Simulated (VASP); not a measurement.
# GaP in VASP: notebook

The runs below take GaP through single point, with PBE.

Program: VASP 6.6.1. These are calculated values, not measurements. Logs are shortened: lines on timing, memory, paths and dates and some standing lists are left out, and cuts for length are marked.

## (1) The cell of the first run

The cell holds a slab with vacuum, 2 atoms: a = 4.053 Å, b = 4.053 Å, c = 28.000 Å, α = 90.00°, β = 90.00°, γ = 120.00°.

## (2) Single point, PBE

The input, INCAR:

```
ALGO     = Normal         # electronic algorithm
DIPOL    = 0.5 0.5 0.500
EDIFF    = 1E-6           # SCF threshold, eV
ENCUT    = 400            # plane-wave cutoff, eV
GGA      = PE             # functional
GGA_COMPAT= F            
IDIPOL   = 3            
ISIF     = 2              # what is computed and relaxed
ISMEAR   = 0              # smearing method
LASPH    = T              # aspherical terms in the spheres
LCHARG   = T              # write CHGCAR
LDIPOL   = T            
LELF     = T              # ELF
LREAL    = F              # projectors in reciprocal space
LVACPOTAV= T            
LVHAR    = T            
LWAVE    = F              # write WAVECAR
NBANDS   = 16             # bands
NELM     = 120            # most SCF steps
NELMDL   = -8           
PREC     = Accurate       # precision mode
SIGMA    = 0.02           # smearing width, eV
```

The input, KPOINTS:

```
k-points
0
Gamma
  9 9 1
```

The input, POSCAR:

```
GaP
1.0
    4.0530000000      0.0000000000      0.0000000000
   -2.0265000000      3.5100009615      0.0000000000
    0.0000000000      0.0000000000     28.0000000000
Ga P
1 1
Direct
    0.3333333333      0.6666666667      0.5051071429
    0.6666666667      0.3333333333      0.4948928571
```

Potentials or basis: VASP PAW PBE potentials, release 64 (Ga_d, P).

On the command line:

```console
$ cat potpaw_PBE.64/Ga_d/POTCAR potpaw_PBE.64/P/POTCAR > POTCAR
$ mpirun -np 1 vasp_std > vasp.out
```

OUTCAR:

```text
EDIFF = 1E-6
   ENCUT = 400
   GGA = PE
   ISIF = 2
   ISMEAR = 0
   LASPH = T
   LREAL = F
   NELM = 120
   NELMDL = -8
   PREC = Accurate

 ion  position               nearest neighbor table
   1  0.333  0.667  0.505-   2 2.36   2 2.36   2 2.36
   2  0.667  0.333  0.495-   1 2.36   1 2.36   1 2.36

  LATTYP: Found a hexagonal cell.
 ALAT       =     4.0530000000
 C/A-ratio  =     6.9084628670

  Lattice vectors:

 A1 = (   4.0530000000,   0.0000000000,   0.0000000000)
 A2 = (  -2.0265000000,   3.5100009615,   0.0000000000)
 A3 = (   0.0000000000,   0.0000000000,  28.0000000000)

Analysis of symmetry for initial positions (statically):
=====================================================================
 Subroutine PRICEL returns:
 Original cell was already a primitive cell.

 Routine SETGRP: Setting up the symmetry group for a
 hexagonal supercell.

 Subroutine GETGRP returns: Found  6 space group operations
 (whereof  6 operations were pure point group operations)
 out of a pool of 24 trial point group operations.

The static configuration has the point symmetry C_3v.

Analysis of symmetry for dynamics (positions and initial velocities):
=====================================================================
 Subroutine PRICEL returns:
 Original cell was already a primitive cell.

 Routine SETGRP: Setting up the symmetry group for a
 hexagonal supercell.

 Subroutine GETGRP returns: Found  6 space group operations
 (whereof  6 operations were pure point group operations)
 out of a pool of 24 trial point group operations.

The dynamic configuration has the point symmetry C_3v.

 Subroutine INISYM returns: Found  6 space group operations
 (whereof  6 operations are pure point group operations),
 and found     1 'primitive' translations

----------------------------------------------------------------------------------------

                                     Primitive cell

  volume of cell :     398.3289

  direct lattice vectors                    reciprocal lattice vectors
     4.053000000  0.000000000  0.000000000     0.246730817  0.142450103  0.000000000
    -2.026500000  3.510000961  0.000000000     0.000000000  0.284900207  0.000000000
     0.000000000  0.000000000 28.000000000     0.000000000  0.000000000  0.035714286

  length of vectors
     4.053000000  4.053000000 28.000000000     0.284900207  0.284900207  0.035714286

  position of ions in fractional coordinates (direct lattice)
     0.333333333  0.666666667  0.505107143
     0.666666667  0.333333333  0.494892857

  ion indices of the primitive-cell ions
   primitive index   ion index
                 1           1
                 2           2

----------------------------------------------------------------------------------------

 KPOINTS: k-points

Automatic generation of k-mesh.
 Grid dimensions read from file:
 generate k-points for:    9    9    1

 Generating k-lattice:

  Cartesian coordinates                     Fractional coordinates (reciprocal lattice)
     0.027414535  0.015827789  0.000000000     0.111111111  0.000000000  0.000000000
     0.000000000  0.031655579  0.000000000     0.000000000  0.111111111  0.000000000
     0.000000000  0.000000000  0.035714286     0.000000000  0.000000000  1.000000000

  Length of vectors
     0.031655579  0.031655579  0.035714286

  Shift w.r.t. Gamma in fractional coordinates (k-lattice)
     0.000000000  0.000000000  0.000000000

 Subroutine IBZKPT returns following result:
 ===========================================

 Found     12 irreducible k-points:

 Following reciprocal coordinates:
            Coordinates               Weight
  0.000000  0.000000  0.000000      1.000000
  0.111111  0.000000  0.000000      6.000000
  0.222222 -0.000000  0.000000      6.000000
  0.333333  0.000000  0.000000      6.000000
  0.444444 -0.000000  0.000000      6.000000
  0.111111  0.111111  0.000000      6.000000
  0.222222  0.111111  0.000000     12.000000
  0.333333  0.111111  0.000000     12.000000
  0.444444  0.111111  0.000000      6.000000
  0.222222  0.222222  0.000000      6.000000
  0.333333  0.222222  0.000000     12.000000
  0.333333  0.333333  0.000000      2.000000
   k-points           NKPTS =     12   k-points in BZ     NKDIM =     12   number of bands    NBANDS=     16
   number of dos      NEDOS =    301   number of ions     NIONS =      2
   total plane-waves  NPLWV = 150528
   dimension x,y,z NGX =    28 NGY =   28 NGZ =  192
   dimension x,y,z NGXF=    56 NGYF=   56 NGZF=  384
   ions per type =               1   1
   NGX,Y,Z   is equivalent  to a cutoff of  11.49, 11.49, 11.40 a.u.
   NGXF,Y,Z  is equivalent  to a cutoff of  22.97, 22.97, 22.80 a.u.
 SYSTEM =  unknown system
   PREC   = accura    normal or accurate (medium, high low for compatibility)
   ISTART =      0    job   : 0-new  1-cont  2-samecut
   ICHARG =      2    charge: 1-file 2-atom 10-const
   ISPIN  =      1    spin polarized calculation?
   LNONCOLLINEAR =      F non collinear calculations
   LSORBIT =      F    spin-orbit coupling
   LASPH  =      T    aspherical Exc in radial PAW
   ENCUT  =  400.0 eV  29.40 Ry    5.42 a.u.   6.61  6.61 45.66*2*pi/ulx,y,z
   NELM   =    120;   NELMIN=  2; NELMDL= -8     # of ELM steps
   EDIFF  = 0.1E-05   stopping-criterion for ELM
   LREAL  =      F    real-space projection
   EDIFFG = 0.1E-04   stopping-criterion for IOM
   NSW    =      0    number of steps for IOM
   IBRION =     -1    ionic relax: 0-MD 1-quasi-New 2-CG
   NFREE  =      0    steps in history (QN), initial steepest desc. (CG)
   ISIF   =      2    stress and relaxation
   ISYM   =      2    0-nonsym 1-usesym 2-fastsym
   POTIM  = 0.5000    time-step for ionic-motion
   TEBEG  =    0.0;   TEEND  =   0.0 temperature during run
   PSTRESS=    0.0 pullay stress
   NELECT =      18.0000    total number of electrons
   NUPDOWN=      -1.0000    fix difference up-down
   EMIN   =  10.00;   EMAX   =-10.00  energy-range for DOS
   EFERMI =   0.00;   METHOD = LEGACY
   ISMEAR =     0;   SIGMA  =   0.02  broadening in eV -4-tet -1-fermi 0-gaus
   EFERMI_NEDOS =   21; number of points for ismear=-14 and -15
   IALGO  =     38    algorithm
   IMIX   =      4    mixing-type and parameters
     AMIX     =   0.40;   BMIX     =  1.00
     AMIX_MAG =   1.60;   BMIX_MAG =  1.00
  volume/ion in A,a.u.               =     199.16      1344.03
  Fermi-wavevector in a.u.,A,eV,Ry     =   0.583112  1.101921  4.626242  0.340019
  Thomas-Fermi vector in A             =   1.628282
   LORBIT       =      0    0 simple, 1 ext, 2 COOP (PROOUT), +10 PAW based schemes
   GGA     = PE    functional components
   LHFCALC =     F    Hartree Fock is set to
   AEXX    =    0.0000 exact exchange contribution
   IVDW    =     0    specifies the selected vdW correction
   LEPSILON=     F    determine dielectric tensor
   LRPA    =     F    only Hartree local field effects (RPA)
 non-spin polarized calculation
 Gauss-broadening in eV      SIGMA  =   0.02
  energy-cutoff  :      400.00
  volume of cell :      398.33
 maximum number of plane-waves:      7315
 NGX is ok and might be reduce to    28
   NGX = 13   NGY = 13   NGZ = 91

 dipolmoment           0.000000      0.000000      0.000001 electrons x Angstroem

 number of electron      18.0000013 magnetization

 dipolmoment           0.000000      0.000000     -0.042800 electrons x Angstroem

 Free energy of the ion-electron system (eV)
  ---------------------------------------------------
  ext. energy  EPLUGINS =         0.00000000
  ---------------------------------------------------
  free energy    TOTEN  =        -8.15677365 eV

  energy without entropy =       -8.15677365  energy(sigma->0) =       -8.15677365

 E-fermi :  -4.2327     XC(G=0):  -1.5182

 val. band max:       -4.3436434568   @ k =   0.3333   0.3333   0.0000
 cond. band min:      -3.7646674889   @ k =   0.0000   0.0000   0.0000
 fundamental gap:      0.5789759680
 Fermi energy:        -4.2327409961

 k-point     1 :       0.0000    0.0000    0.0000
  band No.  band energies     occupation
      1     -19.0479      2.00000
      2     -18.9256      2.00000
      3     -18.9256      2.00000
      4     -18.8942      2.00000
      5     -18.8942      2.00000
      6     -15.0635      2.00000
[... 8 lines left out ...]
     15       0.9233      0.00000
     16       1.3713      0.00000

 k-point     2 :       0.1111    0.0000    0.0000
  band No.  band energies     occupation
      1     -19.0427      2.00000
      2     -18.9284      2.00000
      3     -18.9241      2.00000
      4     -18.8960      2.00000
      5     -18.8916      2.00000
      6     -14.9520      2.00000
[... 8 lines left out ...]
     15       1.0263      0.00000
     16       1.4000      0.00000

 k-point     3 :       0.2222   -0.0000    0.0000
  band No.  band energies     occupation
      1     -19.0299      2.00000
      2     -18.9355      2.00000
      3     -18.9217      2.00000
      4     -18.9003      2.00000
      5     -18.8835      2.00000
      6     -14.6292      2.00000
[... 8 lines left out ...]
     15       1.6406      0.00000
     16       1.7348      0.00000

 k-point     4 :       0.3333    0.0000    0.0000
  band No.  band energies     occupation
      1     -19.0162      2.00000
      2     -18.9437      2.00000
      3     -18.9204      2.00000
      4     -18.9050      2.00000
      5     -18.8727      2.00000
      6     -14.1509      2.00000
[... 8 lines left out ...]
     15       2.6026      0.00000
     16       2.8820      0.00000

 k-point     5 :       0.4444   -0.0000    0.0000
  band No.  band energies     occupation
      1     -19.0077      2.00000
      2     -18.9490      2.00000
      3     -18.9200      2.00000
      4     -18.9079      2.00000
      5     -18.8651      2.00000
      6     -13.7086      2.00000
[... 8 lines left out ...]
     15       3.3989      0.00000
     16       3.7762      0.00000

 k-point     6 :       0.1111    0.1111    0.0000
  band No.  band energies     occupation
      1     -19.0335      2.00000
      2     -18.9334      2.00000
      3     -18.9223      2.00000
      4     -18.8988      2.00000
      5     -18.8863      2.00000
      6     -14.7343      2.00000
[... 8 lines left out ...]
     15       1.5047      0.00000
     16       1.6500      0.00000

 k-point     7 :       0.2222    0.1111    0.0000
  band No.  band energies     occupation
      1     -19.0195      2.00000
      2     -18.9413      2.00000
      3     -18.9212      2.00000
      4     -18.9030      2.00000
      5     -18.8773      2.00000
      6     -14.3280      2.00000
[... 8 lines left out ...]
     15       2.0479      0.00000
     16       2.5901      0.00000

 k-point     8 :       0.3333    0.1111    0.0000
  band No.  band energies     occupation
      1     -19.0069      2.00000
      2     -18.9488      2.00000
      3     -18.9210      2.00000
      4     -18.9064      2.00000
      5     -18.8689      2.00000
      6     -13.8387      2.00000
[... 8 lines left out ...]
     15       2.8645      0.00000
     16       3.1605      0.00000

 k-point     9 :       0.4444    0.1111    0.0000
  band No.  band energies     occupation
      1     -19.0017      2.00000
      2     -18.9520      2.00000
      3     -18.9211      2.00000
      4     -18.9077      2.00000
      5     -18.8655      2.00000
      6     -13.5755      2.00000
[... 8 lines left out ...]
     15       3.8204      0.00000
     16       3.9581      0.00000

 k-point    10 :       0.2222    0.2222    0.0000
  band No.  band energies     occupation
      1     -19.0049      2.00000
      2     -18.9494      2.00000
      3     -18.9218      2.00000
      4     -18.9053      2.00000
      5     -18.8716      2.00000
      6     -13.8916      2.00000
[... 8 lines left out ...]
     15       2.6674      0.00000
     16       2.9272      0.00000

 k-point    11 :       0.3333    0.2222    0.0000
  band No.  band energies     occupation
      1     -18.9920      2.00000
      2     -18.9573      2.00000
      3     -18.9226      2.00000
      4     -18.9066      2.00000
      5     -18.8685      2.00000
      6     -13.5036      2.00000
[... 8 lines left out ...]
     15       3.6396      0.00000
     16       3.8543      0.00000

 k-point    12 :       0.3333    0.3333    0.0000
  band No.  band energies     occupation
      1     -18.9806      2.00000
      2     -18.9656      2.00000
      3     -18.9234      2.00000
      4     -18.9065      2.00000
      5     -18.8692      2.00000
      6     -13.3474      2.00000
[... 8 lines left out ...]
     15       3.3339      0.00000
     16       3.9600      0.00000

------------------------ aborting loop because EDIFF is reached ----------------------------------------

  FORCE on cell =-STRESS in cart. coord.  units (eV):
  Direction    XX          YY          ZZ          XY          YZ          ZX
  --------------------------------------------------------------------------------------
  -------------------------------------------------------------------------------------
  Total       -2.6184219     -2.6184219     -0.0554034      0.0000000      0.0000000      0.0000000
  in kB      -10.5319391    -10.5319391     -0.2228463      0.0000000      0.0000000      0.0000000
  external PRESSURE =      -7.0955748 kB  Pullay stress =       0.0000000 kB

 VOLUME and BASIS-vectors are now :
 -----------------------------------------------------------------------------
  energy-cutoff  :      400.00
  volume of cell :      398.33
      direct lattice vectors                 reciprocal lattice vectors
     4.053000000  0.000000000  0.000000000     0.246730817  0.142450103  0.000000000
    -2.026500000  3.510000961  0.000000000     0.000000000  0.284900207  0.000000000
     0.000000000  0.000000000 28.000000000     0.000000000  0.000000000  0.035714286

 POSITION                                       TOTAL-FORCE (eV/Angst)
 -----------------------------------------------------------------------------------
     -0.00000      2.34000     14.14300        -0.000000     -0.000000      0.002154
      2.02650      1.17000     13.85700         0.000000      0.000000     -0.002154
 -----------------------------------------------------------------------------------
    total drift:                                0.000003     -0.000002      0.000672

  FREE ENERGIE OF THE ION-ELECTRON SYSTEM (eV)
  ---------------------------------------------------
  free  energy   TOTEN  =        -8.1567736460 eV

  energy  without entropy=       -8.1567736460  energy(sigma->0) =       -8.15677365

 vacuum level on the upper side and lower side of the slab         0.731         1.275
```

Wall time 2.4 min (1 thread of Intel Xeon 8481C, shared host); peak memory 0.39 GiB.

Results:

| Property | Result |
| --- | --- |
| Free energy | -8.1568 eV |
| Band gap on the k mesh | 0.58 eV (least direct gap 1.34 eV) |

Forces in eV/Å, atoms in the order of the input:
```
Ga   0.000  0.000  0.002
P    0.000  0.000 -0.002
```

Caveat: semilocal functionals underestimate gaps, and a narrow one can read as zero.

## (3) Single point, PBE

This run uses another cell than the first one.

The input, INCAR:

```
ALGO = Normal
DIPOL = 0.5 0.5 0.500
EDIFF = 1E-6
ENCUT = 400
GGA = PE
GGA_COMPAT = F
IDIPOL = 3
ISIF = 2
ISMEAR = 0
LASPH = T
LCHARG = F
LDIPOL = T
LREAL = F
LWAVE = F
NBANDS = 16
NELM = 120
NELMDL = -8
PREC = Accurate
SIGMA = 0.02
```

KPOINTS is that of step 2.

The input, POSCAR:

```
GaP
1.0
    3.8030000000      0.0000000000      0.0000000000
   -1.9015000000      3.2934946106      0.0000000000
    0.0000000000      0.0000000000     28.0000000000
Ga P
1 1
Direct
    0.3333333333      0.6666666667      0.5153035714
    0.6666666667      0.3333333333      0.4846964286
```

Potentials or basis: VASP PAW PBE potentials, release 64 (Ga_d, P).

On the command line:

```console
$ cat potpaw_PBE.64/Ga_d/POTCAR potpaw_PBE.64/P/POTCAR > POTCAR
$ mpirun -np 1 vasp_std > vasp.out
```

Wall time 2.1 min (1 thread of Intel Xeon (Emerald Rapids), shared host); peak memory 0.38 GiB.

It converged, with:

| Item | Value |
| --- | --- |
| Free energy | -7.9888 eV |
| Largest force | 1.415 eV/Å |
| Band gap on the k mesh | 0.97 eV (least direct gap 1.55 eV) |

Forces in eV/Å, atoms in the order of the input:
```
Ga   0.000  0.000 -1.415
P    0.000  0.000  1.415
```

Levels at points of the mesh, in eV from the valence-band top:
```tsv
k point	band 5	band 6	band 7	band 8	band 9	band 10	band 11	band 12	band 13	band 14
(0.00, 0.00, 0.00)	-14.40	-11.14	-3.50	0.00	0.00	1.55	2.90	3.88	4.32	5.02
```
